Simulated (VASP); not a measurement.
# CsHgCl3 (R3m) in VASP: single point with LDA

Aim: the single point of CsHgCl3 with LDA.

Program: VASP 6.6.1. These are calculated values, not measurements. Logs are shortened: lines on timing, memory, paths and dates and some standing lists are left out, and cuts for length are marked.

## (1) The cell of the first run

The structure is trigonal, space group R3m (No. 160). The conventional cell has a = 7.626 Å, b = 7.626 Å, c = 9.380 Å, α = 90.00°, β = 90.00°, γ = 120.00°. Within 4.9 Å of Cs (site symmetry 3m) lie 12 Cl at 3.76 to 3.89 Å and 8 Hg at 4.60 to 4.78 Å. Within 3.6 Å of Hg (site symmetry 3m) lie 6 Cl at 2.70 to 2.71 Å. Within 3.6 Å of Cl (site symmetry m) lie 2 Hg at 2.70 to 2.71 Å.

## (2) Single point, LDA

INCAR

```
SYSTEM = CsHgCl3
  PREC = Accurate
  ENCUT = 500
  EDIFF = 1E-6
  ISMEAR = -1
  SIGMA = 0.05
  LREAL = .False.
  LASPH = .True.
  NELM = 120
  ALGO = Normal
  ISIF = 2
  LWAVE = .False.
  LCHARG = .False.
  GGA = CA
  NBANDS = 29
  GGA_COMPAT = .False.
```

KPOINTS

```
Automatic mesh
0
Gamma
  4 4 4
  0 0 0
```

POSCAR

```
CsHgCl3
1.0
    3.8130770000      2.2014810000      3.1266940000
   -3.8130770000      2.2014810000      3.1266940000
    0.0000000000     -4.4029620000      3.1266940000
Cs Hg Cl
1 1 3
Direct
    0.0088520000      0.0088520000      0.0088520000
    0.5182390000      0.5182390000      0.5182390000
    0.5168000000      0.5168000000      0.0173090000
    0.5168000000      0.0173090000      0.5168000000
    0.0173090000      0.5168000000      0.5168000000
```

Potentials or basis: VASP PAW LDA potentials, release 64 (Cs_sv, Hg, Cl).

Run with:

```sh
> cat potpaw_LDA.64/Cs_sv/POTCAR potpaw_LDA.64/Hg/POTCAR potpaw_LDA.64/Cl/POTCAR > POTCAR
> mpirun -np 1 vasp_std > vasp.out
```

OUTCAR:

```text
SYSTEM = CsHgCl3
   PREC = Accurate
   ENCUT = 500
   EDIFF = 1E-6
   ISMEAR = -1
   LREAL = .False.
   LASPH = .True.
   NELM = 120
   ISIF = 2
   GGA = CA

 ion  position               nearest neighbor table
   1  0.009  0.009  0.009-
   2  0.518  0.518  0.518-   3 2.70   4 2.70   5 2.70   3 2.71   4 2.71   5 2.71
   3  0.517  0.517  0.017-   2 2.70   2 2.71
   4  0.517  0.017  0.517-   2 2.70   2 2.71
   5  0.017  0.517  0.517-   2 2.70   2 2.71

  LATTYP: Found a trigonal (rhomboedric) cell.
 ALAT       =     5.4002120487
 COS(alpha) =     0.0028522367

  Lattice vectors:

 A1 = (   3.8130770000,   2.2014810000,   3.1266940000)
 A2 = (  -3.8130770000,   2.2014810000,   3.1266940000)
 A3 = (   0.0000000000,  -4.4029620000,   3.1266940000)

Analysis of symmetry for initial positions (statically):
=====================================================================
 Subroutine PRICEL returns:
 Original cell was already a primitive cell.

 Routine SETGRP: Setting up the symmetry group for a
 trigonal (rhombohedral) supercell.

 Subroutine GETGRP returns: Found  6 space group operations
 (whereof  6 operations were pure point group operations)
 out of a pool of 12 trial point group operations.

The static configuration has the point symmetry C_3v.

Analysis of symmetry for dynamics (positions and initial velocities):
=====================================================================
 Subroutine PRICEL returns:
 Original cell was already a primitive cell.

 Routine SETGRP: Setting up the symmetry group for a
 trigonal (rhombohedral) supercell.

 Subroutine GETGRP returns: Found  6 space group operations
 (whereof  6 operations were pure point group operations)
 out of a pool of 12 trial point group operations.

The dynamic configuration has the point symmetry C_3v.

 Subroutine INISYM returns: Found  6 space group operations
 (whereof  6 operations are pure point group operations),
 and found     1 'primitive' translations

----------------------------------------------------------------------------------------

                                     Primitive cell

  volume of cell :     157.4806

  direct lattice vectors                    reciprocal lattice vectors
[... 76 lines left out ...]
   LNONCOLLINEAR =      F non collinear calculations
   LSORBIT =      F    spin-orbit coupling
   LASPH  =      T    aspherical Exc in radial PAW
   ENCUT  =  500.0 eV  36.75 Ry    6.06 a.u.   9.85  9.85  9.85*2*pi/ulx,y,z
   NELM   =    120;   NELMIN=  2; NELMDL= -5     # of ELM steps
   EDIFF  = 0.1E-05   stopping-criterion for ELM
   LREAL  =      F    real-space projection
   EDIFFG = 0.1E-04   stopping-criterion for IOM
   NSW    =      0    number of steps for IOM
   IBRION =     -1    ionic relax: 0-MD 1-quasi-New 2-CG
   NFREE  =      0    steps in history (QN), initial steepest desc. (CG)
   ISIF   =      2    stress and relaxation
   ISYM   =      2    0-nonsym 1-usesym 2-fastsym
   POTIM  = 0.5000    time-step for ionic-motion
   TEBEG  =    0.0;   TEEND  =   0.0 temperature during run
   PSTRESS=    0.0 pullay stress
   NELECT =      42.0000    total number of electrons
   NUPDOWN=      -1.0000    fix difference up-down
   EMIN   =  10.00;   EMAX   =-10.00  energy-range for DOS
   EFERMI =   0.00;   METHOD = LEGACY
   ISMEAR =    -1;   SIGMA  =   0.05  broadening in eV -4-tet -1-fermi 0-gaus
   EFERMI_NEDOS =   21; number of points for ismear=-14 and -15
   IALGO  =     38    algorithm
   IMIX   =      4    mixing-type and parameters
     AMIX     =   0.40;   BMIX     =  1.00
     AMIX_MAG =   1.60;   BMIX_MAG =  1.00
  volume/ion in A,a.u.               =      31.50       212.55
  Fermi-wavevector in a.u.,A,eV,Ry     =   1.053777  1.991351 15.108546  1.110447
  Thomas-Fermi vector in A             =   2.188912
   LORBIT       =      0    0 simple, 1 ext, 2 COOP (PROOUT), +10 PAW based schemes
   GGA     = CA    functional components
   LHFCALC =     F    Hartree Fock is set to
   AEXX    =    0.0000 exact exchange contribution
   IVDW    =     0    specifies the selected vdW correction
   LEPSILON=     F    determine dielectric tensor
   LRPA    =     F    only Hartree local field effects (RPA)
 non-spin polarized calculation
  energy-cutoff  :      500.00
  volume of cell :      157.48
 maximum number of plane-waves:      4019
   NGX = 19   NGY = 19   NGZ = 19

 number of electron      42.0000002 magnetization

 Free energy of the ion-electron system (eV)
  ---------------------------------------------------
  ext. energy  EPLUGINS =         0.00000000
  ---------------------------------------------------
  free energy    TOTEN  =       -14.62368898 eV

  energy without entropy =      -14.61845384  energy(sigma->0) =      -14.62107141

 E-fermi :  -0.1373     XC(G=0):  -8.6904

 val. band max:       -0.2494754716   @ k =   0.5000   0.5000   0.5000
 cond. band min:       0.6072549701   @ k =   0.2500   0.0000   0.0000
 fundamental gap:      0.8567304418
 Fermi energy:        -0.1372703039

 k-point     1 :       0.0000    0.0000    0.0000
  band No.  band energies     occupation
      1     -19.7869      2.00000
      2     -14.0395      2.00000
      3     -13.5779      2.00000
      4     -13.5779      2.00000
      5      -6.6374      2.00000
      6      -6.6374      2.00000
[... 405 lines left out ...]
     28       7.6511      0.00000
     29       7.6511      0.00000

------------------------ aborting loop because EDIFF is reached ----------------------------------------

  FORCE on cell =-STRESS in cart. coord.  units (eV):
  Direction    XX          YY          ZZ          XY          YZ          ZX
  --------------------------------------------------------------------------------------
  -------------------------------------------------------------------------------------
  Total       -3.5264073     -3.5264072     -3.5840257      0.0000000      0.0000000      0.0000000
  in kB      -35.8769820    -35.8769809    -36.4631804      0.0000000      0.0000000      0.0000000
  external PRESSURE =     -36.0723811 kB  Pullay stress =       0.0000000 kB

 VOLUME and BASIS-vectors are now :
 -----------------------------------------------------------------------------
  energy-cutoff  :      500.00
  volume of cell :      157.48
      direct lattice vectors                 reciprocal lattice vectors
     3.813077000  2.201481000  3.126694000     0.131127696  0.075706611  0.106608876
    -3.813077000  2.201481000  3.126694000    -0.131127696  0.075706611  0.106608876
     0.000000000 -4.402962000  3.126694000     0.000000000 -0.151413223  0.106608876

 POSITION                                       TOTAL-FORCE (eV/Angst)
 -----------------------------------------------------------------------------------
      0.00000      0.00000      0.08303         0.000000     -0.000000      0.018688
      0.00000      0.00000      4.86112         0.000000      0.000000     -0.024239
      0.00000      2.19924      3.28587         0.000000      0.000050      0.001850
      1.90460     -1.09962      3.28587         0.000044     -0.000025      0.001850
     -1.90460     -1.09962      3.28587        -0.000044     -0.000025      0.001850
 -----------------------------------------------------------------------------------
    total drift:                               -0.000000     -0.000002      0.000282

  FREE ENERGIE OF THE ION-ELECTRON SYSTEM (eV)
  ---------------------------------------------------
  free  energy   TOTEN  =       -14.6236889811 eV

  energy  without entropy=      -14.6184538360  energy(sigma->0) =      -14.62107141
```

OSZICAR:

```text
N       E                     dE             d eps       ncg     rms          rms(c)
DAV:   1     0.289163262878E+03    0.28916E+03   -0.18471E+04   754   0.123E+03
DAV:   2     0.709718526689E+01   -0.28207E+03   -0.27239E+03   930   0.259E+02
DAV:   3    -0.155320946048E+02   -0.22629E+02   -0.22534E+02   930   0.765E+01
DAV:   4    -0.158089041495E+02   -0.27681E+00   -0.27653E+00   912   0.957E+00
DAV:   5    -0.158131153861E+02   -0.42112E-02   -0.42108E-02   942   0.119E+00    0.864E+00
DAV:   6    -0.147410182452E+02    0.10721E+01   -0.19505E+00  1041   0.163E+01    0.743E+00
DAV:   7    -0.146474045107E+02    0.93614E-01   -0.69926E-01   911   0.460E+00    0.416E+00
DAV:   8    -0.146305663239E+02    0.16838E-01   -0.17187E-01   927   0.320E+00    0.861E-01
DAV:   9    -0.146236123949E+02    0.69539E-02   -0.32320E-02   932   0.170E+00    0.175E-01
DAV:  10    -0.146237120301E+02   -0.99635E-04   -0.35473E-03   964   0.319E-01    0.782E-02
DAV:  11    -0.146236950184E+02    0.17012E-04   -0.99163E-05   884   0.733E-02    0.535E-02
DAV:  12    -0.146236908490E+02    0.41694E-05   -0.48020E-05   959   0.439E-02    0.195E-02
DAV:  13    -0.146236893982E+02    0.14508E-05   -0.48762E-06   906   0.113E-02    0.110E-02
DAV:  14    -0.146236889811E+02    0.41715E-06   -0.17642E-06   687   0.115E-02
   1 F= -.14623689E+02 E0= -.14621071E+02  d E =-.523515E-02
```

It used 50 s of CPU time on 1 thread of Intel Xeon 8481C (shared host).

What came out:

| Quantity | Value |
| --- | --- |
| Free energy | -14.6237 eV |
| Pressure | -3.6 GPa |
| Largest force | 0.024 eV/Å |
| Band gap on the k mesh | zero (bands 21 and 22 overlap by 0.73 eV) |

Forces in eV/Å, atoms in the order of the input:
```
Cs   0.000  0.000  0.019
Hg   0.000  0.000 -0.024
Cl   0.000  0.000  0.002
Cl   0.000  0.000  0.002
Cl   0.000  0.000  0.002
```

Caveat: the cell stands under tension; spin-orbit coupling is left out, which moves the levels of the heavy elements.

The gap in the log of VASP goes by the Fermi energy; the results here count the filled bands.